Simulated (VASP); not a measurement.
# BAs (I-4m2) in VASP: further runs

The runs below take BAs through relaxation of the atoms, with LDA.

Everything below comes from runs of VASP 6.6.1. Logs are shortened: lines on timing, memory, paths and dates and some standing lists are left out, and cuts for length are marked.

## Step 1: The cell of the first run

It takes space group I-4m2 (No. 119, tetragonal). The conventional cell has a = 3.379 Å, b = 3.379 Å, c = 4.709 Å, α = 90.00°, β = 90.00°, γ = 90.00°. B (site symmetry -4m2) has 4 As at 2.06 Å within 2.7 Å. Within 2.7 Å of As (site symmetry -4m2) lie 4 B at 2.06 Å.

## Step 2: Relaxation of the atoms, LDA (strained cell)

Input file INCAR:

```
  ALGO = Normal
  EDIFF = 1E-7
  EDIFFG = -0.002
  ENCUT = 450
  GGA = CA
  GGA_COMPAT = F
  IBRION = 2
  ISIF = 2
  ISMEAR = 0
  LASPH = T
  LCHARG = F
  LREAL = F
  LWAVE = F
  NELM = 120
  NELMIN = 4
  NSW = 60
  PREC = Accurate
  SIGMA = 0.02
```

Input file KPOINTS:

```
k-points
0
Gamma
  8 8 8
```

Input file POSCAR:

```
BAs
1.0
    0.0000000000      2.3896479835      2.3547152421
    2.3896479835      0.0000000000      2.3547152421
    2.3896479835      2.3896479835      0.0000000000
B As
1 1
Direct
    0.0000000000      0.0000000000      0.0000000000
    0.2500000000      0.2500000000      0.2500000000
```

Potentials or basis: VASP PAW LDA potentials, release 64 (B, As).

Started as:

```
$ cat potpaw_LDA.64/B/POTCAR potpaw_LDA.64/As/POTCAR > POTCAR
$ mpirun -np 1 vasp_std > vasp.out
```

OUTCAR:

```text
EDIFF = 1E-7
   EDIFFG = -0.002
   ENCUT = 450
   GGA = CA
   IBRION = 2
   ISIF = 2
   ISMEAR = 0
   LASPH = T
   LREAL = F
   NELM = 120
   NELMIN = 4
   NSW = 60
   PREC = Accurate

 ion  position               nearest neighbor table
   1  0.000  0.000  0.000-   2 2.06   2 2.06   2 2.06   2 2.06
   2  0.250  0.250  0.250-   1 2.06   1 2.06   1 2.06   1 2.06

  LATTYP: Found a body centered tetragonal cell.
 ALAT       =     3.3794725876
 C/A-ratio  =     1.3935400753

  Lattice vectors:

 A1 = (   0.0000000000,  -2.3896479835,  -2.3547152421)
 A2 = (   0.0000000000,   2.3896479835,  -2.3547152421)
 A3 = (   2.3896479835,   0.0000000000,   2.3547152421)

Analysis of symmetry for initial positions (statically):
=====================================================================
 Subroutine PRICEL returns:
 Original cell was already a primitive cell.

 Routine SETGRP: Setting up the symmetry group for a
 body centered tetragonal supercell.

 Subroutine GETGRP returns: Found  8 space group operations
 (whereof  8 operations were pure point group operations)
 out of a pool of 16 trial point group operations.

The static configuration has the point symmetry D_2d.

Analysis of symmetry for dynamics (positions and initial velocities):
=====================================================================
 Subroutine PRICEL returns:
 Original cell was already a primitive cell.

 Routine SETGRP: Setting up the symmetry group for a
 body centered tetragonal supercell.

 Subroutine GETGRP returns: Found  8 space group operations
 (whereof  8 operations were pure point group operations)
 out of a pool of 16 trial point group operations.

The dynamic configuration has the point symmetry D_2d.

 Subroutine INISYM returns: Found  8 space group operations
 (whereof  8 operations are pure point group operations),
 and found     1 'primitive' translations

----------------------------------------------------------------------------------------

                                     Primitive cell

  volume of cell :      26.8928

  direct lattice vectors                    reciprocal lattice vectors
     0.000000000  2.389647984  2.354715242    -0.209235839  0.209235839  0.212339900
     2.389647984  0.000000000  2.354715242     0.209235839 -0.209235839  0.212339900
     2.389647984  2.389647984  0.000000000     0.209235839  0.209235839 -0.212339900

  length of vectors
     3.354862345  3.354862345  3.379472588     0.364208053  0.364208053  0.364208053

  position of ions in fractional coordinates (direct lattice)
     0.000000000  0.000000000  0.000000000
     0.250000000  0.250000000  0.250000000

  ion indices of the primitive-cell ions
   primitive index   ion index
                 1           1
                 2           2

----------------------------------------------------------------------------------------

 KPOINTS: k-points

Automatic generation of k-mesh.
 Grid dimensions read from file:
 generate k-points for:    8    8    8

 Generating k-lattice:

  Cartesian coordinates                     Fractional coordinates (reciprocal lattice)
    -0.026154480  0.026154480  0.026542488     0.125000000  0.000000000  0.000000000
     0.026154480 -0.026154480  0.026542488     0.000000000  0.125000000  0.000000000
     0.026154480  0.026154480 -0.026542488    -0.000000000 -0.000000000  0.125000000

  Length of vectors
     0.045526007  0.045526007  0.045526007

  Shift w.r.t. Gamma in fractional coordinates (k-lattice)
     0.000000000  0.000000000  0.000000000

 Subroutine IBZKPT returns following result:
 ===========================================

 Found     59 irreducible k-points:

 Following reciprocal coordinates:
            Coordinates               Weight
  0.000000  0.000000  0.000000      1.000000
  0.125000  0.000000  0.000000      8.000000
  0.250000  0.000000  0.000000      8.000000
  0.375000  0.000000  0.000000      8.000000
  0.500000  0.000000  0.000000      4.000000
  0.125000  0.125000  0.000000      2.000000
[... 16 lines left out ...]
  0.250000  0.000000  0.125000     16.000000
  0.375000  0.000000  0.125000     16.000000
 [... further k-points ...]
   k-points           NKPTS =     59   k-points in BZ     NKDIM =     59   number of bands    NBANDS=      8
   number of dos      NEDOS =    301   number of ions     NIONS =      2
   total plane-waves  NPLWV =  13824
   dimension x,y,z NGX =    24 NGY =   24 NGZ =   24
   dimension x,y,z NGXF=    48 NGYF=   48 NGZF=   48
   ions per type =               1   1
   NGX,Y,Z   is equivalent  to a cutoff of  11.89, 11.89, 11.81 a.u.
   NGXF,Y,Z  is equivalent  to a cutoff of  23.79, 23.79, 23.61 a.u.
 SYSTEM =  unknown system
   PREC   = accura    normal or accurate (medium, high low for compatibility)
   ISTART =      0    job   : 0-new  1-cont  2-samecut
   ICHARG =      2    charge: 1-file 2-atom 10-const
   ISPIN  =      1    spin polarized calculation?
   LNONCOLLINEAR =      F non collinear calculations
   LSORBIT =      F    spin-orbit coupling
   LASPH  =      T    aspherical Exc in radial PAW
   ENCUT  =  450.0 eV  33.07 Ry    5.75 a.u.   5.80  5.80  5.85*2*pi/ulx,y,z
   NELM   =    120;   NELMIN=  4; NELMDL= -5     # of ELM steps
   EDIFF  = 0.1E-06   stopping-criterion for ELM
   LREAL  =      F    real-space projection
   EDIFFG = -.2E-02   stopping-criterion for IOM
   NSW    =     60    number of steps for IOM
   IBRION =      2    ionic relax: 0-MD 1-quasi-New 2-CG
   NFREE  =      1    steps in history (QN), initial steepest desc. (CG)
   ISIF   =      2    stress and relaxation
   ISYM   =      2    0-nonsym 1-usesym 2-fastsym
   POTIM  = 0.5000    time-step for ionic-motion
   TEBEG  =    0.0;   TEEND  =   0.0 temperature during run
   PSTRESS=    0.0 pullay stress
   NELECT =       8.0000    total number of electrons
   NUPDOWN=      -1.0000    fix difference up-down
   EMIN   =  10.00;   EMAX   =-10.00  energy-range for DOS
   EFERMI =   0.00;   METHOD = LEGACY
   ISMEAR =     0;   SIGMA  =   0.02  broadening in eV -4-tet -1-fermi 0-gaus
   EFERMI_NEDOS =   21; number of points for ismear=-14 and -15
   IALGO  =     38    algorithm
   IMIX   =      4    mixing-type and parameters
     AMIX     =   0.40;   BMIX     =  1.00
     AMIX_MAG =   1.60;   BMIX_MAG =  1.00
  volume/ion in A,a.u.               =      13.45        90.74
  Fermi-wavevector in a.u.,A,eV,Ry     =   1.092847  2.065182 16.249640  1.194315
  Thomas-Fermi vector in A             =   2.229121
   LORBIT       =      0    0 simple, 1 ext, 2 COOP (PROOUT), +10 PAW based schemes
   GGA     = CA    functional components
   LHFCALC =     F    Hartree Fock is set to
   AEXX    =    0.0000 exact exchange contribution
   IVDW    =     0    specifies the selected vdW correction
   LEPSILON=     F    determine dielectric tensor
   LRPA    =     F    only Hartree local field effects (RPA)
 conjugate gradient relaxation of ions
 non-spin polarized calculation
 Gauss-broadening in eV      SIGMA  =   0.02
  energy-cutoff  :      450.00
  volume of cell :       26.89
 maximum number of plane-waves:       596
   NGX = 11   NGY = 11   NGZ = 11

 number of electron       8.0000000 magnetization

 Free energy of the ion-electron system (eV)
  ---------------------------------------------------
  ext. energy  EPLUGINS =         0.00000000
  ---------------------------------------------------
  free energy    TOTEN  =       -12.92039302 eV

  energy without entropy =      -12.92039302  energy(sigma->0) =      -12.92039302

 E-fermi :   6.5628     XC(G=0): -10.8393

 val. band max:        6.4030332031   @ k =   0.0000   0.0000   0.0000
 cond. band min:       7.3063793496   @ k =   0.3750   0.3750   0.0000
 fundamental gap:      0.9033461464
 Fermi energy:         6.5628406236

 k-point     1 :       0.0000    0.0000    0.0000
  band No.  band energies     occupation
      1      -9.1891      2.00000
      2       6.2618      2.00000
      3       6.2618      2.00000
      4       6.4030      2.00000
      5       9.5133      0.00000
      6       9.6078      0.00000
      7       9.6078      0.00000
      8      11.1694      0.00000

 k-point     2 :       0.1250    0.0000    0.0000
  band No.  band energies     occupation
      1      -8.9307      2.00000
      2       4.3399      2.00000
      3       5.8114      2.00000
      4       5.9189      2.00000
      5       9.7121      0.00000
      6      10.1453      0.00000
      7      10.1820      0.00000
      8      12.3815      0.00000

 k-point     3 :       0.2500    0.0000    0.0000
  band No.  band energies     occupation
      1      -8.1779      2.00000
      2       1.3455      2.00000
      3       5.0785      2.00000
      4       5.2149      2.00000
      5       9.4190      0.00000
      6      10.9447      0.00000
      7      10.9757      0.00000
      8      14.2101      0.00000

 k-point     4 :       0.3750    0.0000    0.0000
  band No.  band energies     occupation
      1      -7.0584      2.00000
      2      -1.2594      2.00000
      3       4.5615      2.00000
      4       4.7250      2.00000
      5       9.1579      0.00000
      6      11.0754      0.00000
      7      11.1905      0.00000
      8      15.0229      0.00000

 k-point     5 :       0.5000    0.0000    0.0000
  band No.  band energies     occupation
      1      -6.2834      2.00000
      2      -2.5445      2.00000
      3       4.3821      2.00000
      4       4.5562      2.00000
      5       9.0660      0.00000
      6      11.0110      0.00000
      7      11.1509      0.00000
      8      15.0309      0.00000
[... 177 lines left out ...]
 k-point    22 :       0.1250    0.0000    0.1250
  band No.  band energies     occupation
      1      -8.8474      2.00000
      2       4.8441      2.00000
      3       5.1112      2.00000
      4       5.2001      2.00000
      5       8.8922      0.00000
      6      11.0172      0.00000
      7      11.1980      0.00000
      8      12.0601      0.00000

 k-point    23 :       0.2500    0.0000    0.1250
  band No.  band energies     occupation
      1      -8.2597      2.00000
      2       2.3376      2.00000
      3       4.4062      2.00000
      4       4.6454      2.00000
      5       9.1619      0.00000
      6      11.2563      0.00000
      7      12.1688      0.00000
      8      12.7716      0.00000

 k-point    24 :       0.3750    0.0000    0.1250
  band No.  band energies     occupation
      1      -7.2431      2.00000
      2      -0.3372      2.00000
      3       3.8190      2.00000
      4       4.0227      2.00000
      5       9.5293      0.00000
      6      11.2377      0.00000
      7      12.4169      0.00000
      8      13.6671      0.00000

 [... further k-points ...]

------------------------ aborting loop because EDIFF is reached ----------------------------------------

  FORCE on cell =-STRESS in cart. coord.  units (eV):
  Direction    XX          YY          ZZ          XY          YZ          ZX
  --------------------------------------------------------------------------------------
  -------------------------------------------------------------------------------------
  Total       -0.3760061     -0.3760061      0.1303803      0.0000000      0.0000000      0.0000000
  in kB      -22.4010926    -22.4010926      7.7675913      0.0000000      0.0000000      0.0000000
  external PRESSURE =     -12.3448647 kB  Pullay stress =       0.0000000 kB

 VOLUME and BASIS-vectors are now :
 -----------------------------------------------------------------------------
  energy-cutoff  :      450.00
  volume of cell :       26.89
      direct lattice vectors                 reciprocal lattice vectors
     0.000000000  2.389647984  2.354715242    -0.209235839  0.209235839  0.212339900
     2.389647984  0.000000000  2.354715242     0.209235839 -0.209235839  0.212339900
     2.389647984  2.389647984  0.000000000     0.209235839  0.209235839 -0.212339900

 POSITION                                       TOTAL-FORCE (eV/Angst)
 -----------------------------------------------------------------------------------
      0.00000      0.00000      0.00000         0.000000      0.000000      0.000000
      1.19482      1.19482      1.17736        -0.000000     -0.000000      0.000000
 -----------------------------------------------------------------------------------
    total drift:                                0.000000      0.000000      0.000000

  FREE ENERGIE OF THE ION-ELECTRON SYSTEM (eV)
  ---------------------------------------------------
  free  energy   TOTEN  =       -12.9203930216 eV

  energy  without entropy=      -12.9203930216  energy(sigma->0) =      -12.92039302

 reached required accuracy - stopping structural energy minimisation
```

It took 14 s on 1 thread of Intel Xeon 8259CL, shared host; peak memory 0.13 GiB.

What came out:

| Item | Value |
| --- | --- |
| Free energy | -12.9204 eV |
| Pressure after relaxing | -1.2 GPa |
| Band gap on the k mesh | 0.90 eV (least direct gap 3.11 eV) |

Stress tensor (GPa, compression positive):
```
-2.24  0.00  0.00
 0.00 -2.24  0.00
 0.00  0.00  0.78
```

Final structure:
```cif
data_structure
_symmetry_space_group_name_H-M 'P 1'
_symmetry_Int_Tables_number 1
_cell_length_a 3.3549
_cell_length_b 3.3549
_cell_length_c 3.3795
_cell_angle_alpha 59.757
_cell_angle_beta 59.757
_cell_angle_gamma 60.486
_cell_volume 26.89
loop_
_atom_site_label
_atom_site_type_symbol
_atom_site_fract_x
_atom_site_fract_y
_atom_site_fract_z
_atom_site_occupancy
B1 B 0.00000 0.00000 0.00000 1
As1 As 0.25000 0.25000 0.25000 1
```

Caveat: the cell differs from its parent crystal (strained cell). A k mesh can miss the band edges.

## Step 3: Relaxation of the atoms, LDA (strained cell)

Input file INCAR:

```
SYSTEM = BAs
ALGO = Normal
EDIFF = 1E-7
EDIFFG = -0.002
ENCUT = 450
GGA_COMPAT = .FALSE.
IBRION = 2
ISIF = 2
ISMEAR = 0
LASPH = .TRUE.
LCHARG = .FALSE.
LREAL = .FALSE.
LWAVE = .FALSE.
NELM = 120
NELMIN = 4
NSW = 60
PREC = Accurate
SIGMA = 0.02
```

Input file KPOINTS:

```
k-points
0
G
  8 8 8
  0 0 0
```

Input file POSCAR:

```
BAs
1.0
    0.0000000000      2.3896479835      2.3533833873
    2.3896479835      0.0000000000      2.3533833873
    2.3896479835      2.3896479835      0.0000000000
B As
1 1
Direct
    0.0000000000      0.0000000000      0.0000000000
    0.2500000000      0.2500000000      0.2500000000
```

Potentials or basis: VASP PAW LDA potentials, release 64 (B, As).

Started as:

```
$ cat potpaw_LDA.64/B/POTCAR potpaw_LDA.64/As/POTCAR > POTCAR
$ mpirun -np 1 vasp_std > vasp.out
```

OUTCAR:

```text
SYSTEM = BAs
   EDIFF = 1E-7
   EDIFFG = -0.002
   ENCUT = 450
   IBRION = 2
   ISIF = 2
   ISMEAR = 0
   LASPH = .TRUE.
   LREAL = .FALSE.
   NELM = 120
   NELMIN = 4
   NSW = 60
   PREC = Accurate

 ion  position               nearest neighbor table
   1  0.000  0.000  0.000-   2 2.06   2 2.06   2 2.06   2 2.06
   2  0.250  0.250  0.250-   1 2.06   1 2.06   1 2.06   1 2.06

  LATTYP: Found a body centered tetragonal cell.
 ALAT       =     3.3794725876
 C/A-ratio  =     1.3927518726

[... 455 lines left out ...]

  FORCE on cell =-STRESS in cart. coord.  units (eV):
  Direction    XX          YY          ZZ          XY          YZ          ZX
  --------------------------------------------------------------------------------------
  -------------------------------------------------------------------------------------
  Total       -0.3686941     -0.3686941      0.1566194      0.0000000      0.0000000      0.0000000
  in kB      -21.9779040    -21.9779040      9.3361049      0.0000000      0.0000000      0.0000000
  external PRESSURE =     -11.5399010 kB  Pullay stress =       0.0000000 kB

 VOLUME and BASIS-vectors are now :
 -----------------------------------------------------------------------------
  energy-cutoff  :      450.00
  volume of cell :       26.88
      direct lattice vectors                 reciprocal lattice vectors
     0.000000000  2.389647984  2.353383387    -0.209235839  0.209235839  0.212460070
     2.389647984  0.000000000  2.353383387     0.209235839 -0.209235839  0.212460070
     2.389647984  2.389647984  0.000000000     0.209235839  0.209235839 -0.212460070

 POSITION                                       TOTAL-FORCE (eV/Angst)
 -----------------------------------------------------------------------------------
      0.00000      0.00000      0.00000         0.000000      0.000000      0.000000
      1.19482      1.19482      1.17669        -0.000000     -0.000000      0.000000
 -----------------------------------------------------------------------------------
    total drift:                                0.000000      0.000000      0.000000

  FREE ENERGIE OF THE ION-ELECTRON SYSTEM (eV)
  ---------------------------------------------------
  free  energy   TOTEN  =       -12.9203089664 eV

  energy  without entropy=      -12.9203089664  energy(sigma->0) =      -12.92030897

 reached required accuracy - stopping structural energy minimisation
```

Wall time 16 s (1 thread of Intel Xeon 8259CL, shared host); peak memory 0.13 GiB.

What came out:

```yaml
Free_energy: -12.9203 eV
Pressure_after_relaxing: -1.2 GPa
Band_gap_on_the_k_mesh: 0.89 eV (least direct gap 3.11 eV)
```

Stress tensor (GPa, compression positive):
```
-2.20  0.00  0.00
 0.00 -2.20  0.00
 0.00  0.00  0.93
```

Final structure:
```cif
data_structure
_symmetry_space_group_name_H-M 'P 1'
_symmetry_Int_Tables_number 1
_cell_length_a 3.3539
_cell_length_b 3.3539
_cell_length_c 3.3795
_cell_angle_alpha 59.748
_cell_angle_beta 59.748
_cell_angle_gamma 60.505
_cell_volume 26.88
loop_
_atom_site_label
_atom_site_type_symbol
_atom_site_fract_x
_atom_site_fract_y
_atom_site_fract_z
_atom_site_occupancy
B1 B 0.00000 0.00000 0.00000 1
As1 As 0.25000 0.25000 0.25000 1
```

Levels at points of the mesh, in eV from the valence-band top:
```
           k point  band 1  band 2  band 3  band 4  band 5  band 6  band 7  band 8
(0.00, 0.00, 0.00)  -15.60   -0.15   -0.15    0.00    3.11    3.20    3.20    4.77
(0.50, 0.00, 0.00)  -12.69   -8.96   -2.03   -1.85    2.66    4.60    4.75    8.63
(0.50, 0.50, 0.00)  -11.31   -8.52   -4.33   -4.33    1.10    1.18   11.28   11.28
(0.50, 0.00, 0.50)  -11.43   -8.64   -4.19   -4.17    1.29    1.36   11.14   11.36
```

Caveat: the cell differs from its parent crystal (strained cell).
